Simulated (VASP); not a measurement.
**CsGa2: single point with PBE**

The system is CsGa2.

```xyz
6
Lattice="0.0000 4.3323 4.3323 4.3323 0.0000 4.3323 4.3323 4.3323 0.0000" Properties=species:S:1:pos:R:3 pbc="T T T"
Cs    0.0000    0.0000    0.0000
Cs    2.1661    2.1661    2.1661
Ga    5.4153    5.4153    5.4153
Ga    5.4153    3.2492    3.2492
Ga    3.2492    3.2492    5.4153
Ga    3.2492    5.4153    3.2492
```

```yaml
Program: VASP 6.6.1
Task: single point
Functional: PBE
Potentials_or_basis: VASP PAW PBE potentials, release 64 (Cs_sv, Ga_d)
Cutoff: 520 eV
k_mesh: 4 × 4 × 4
Occupations: gaussian, width 0.1 eV
Spin: no spin polarisation
```

| Item | Value |
| --- | --- |
| Pressure | 2.9 GPa |
| Band gap on the k mesh | zero (bands 35 and 36 overlap by 1.80 eV) |

Levels at points of the mesh, in eV from the Fermi level:
| k point | band 32 | band 33 | band 34 | band 35 | band 36 | band 37 | band 38 | band 39 |
| --- | --- | --- | --- | --- | --- | --- | --- | --- |
| (0.00, 0.00, 0.00) | -3.64 | -2.72 | -0.90 | -0.90 | -0.65 | -0.65 | -0.65 | 4.08 |
| (0.50, 0.00, 0.00) | -4.02 | -1.67 | -0.33 | -0.33 | 1.75 | 1.75 | 2.10 | 2.10 |
| (0.50, 0.50, 0.00) | -3.67 | -1.15 | -1.15 | 1.14 | 1.14 | 1.95 | 1.95 | 2.14 |

Run time: 92 s on 1 thread of Oxide Virtual Turin-like Processor (shared host), peak memory 0.29 GiB.

Caveat: spin-orbit coupling is left out, which moves the levels of the heavy elements.
